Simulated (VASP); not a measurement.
Crystal: NiO.

```xyz
2
Lattice="0.0000 2.0859 2.0859 2.0859 0.0000 2.0859 2.0859 2.0859 0.0000" Properties=species:S:1:pos:R:3 pbc="T T T"
Ni    0.0000    0.0000    0.0000
O     2.0859    2.0859    2.0859
```

Base run:

* Program: VASP 6.6.1
* Functional: PBE
* Potentials or basis: VASP PAW PBE potentials, release 64 (Ni, O)
* Cutoff: 600 eV
* k mesh: 9 × 9 × 9
* Occupations: fermi-dirac, width 0.1 eV
* Spin: collinear spin, ferromagnetic start
* Starting moments: [1.0, 0.0] μB
* Hubbard terms: Ni d U = 4.0 eV

Its results: band gap on the k mesh 1.40 eV (least direct gap 2.15 eV); pressure 5.5 GPa; net moment 2.00 μB per cell; site moments Ni +1.75; O +0.23 μB.

Question: The run is repeated on the same cell with these changes: hubbard terms from Ni d U = 4.0 eV to Ni d U = 2.0 eV. What comes out?

Answer: Band gap on the k mesh 0.36 eV (least direct gap 1.18 eV); pressure 7.1 GPa; net moment 1.99 μB per cell; site moments Ni +1.68; O +0.28 μB.

Caveats: the cell stands under pressure; an odd mesh through Γ misses points on the zone boundary, where band edges can lie; a cell with one magnetic atom can't hold antiferromagnetic order, which such compounds often take.

Of two timed runs behind this (PBE+U single point; inputs of 2 atoms), the shorter took 11 s of wall time and the longer 13 s, on one MPI rank of Intel Xeon 8481C. Launch command: `mpirun -np 1 vasp_std > vasp.out`. The hosts were shared, so the times are rough.
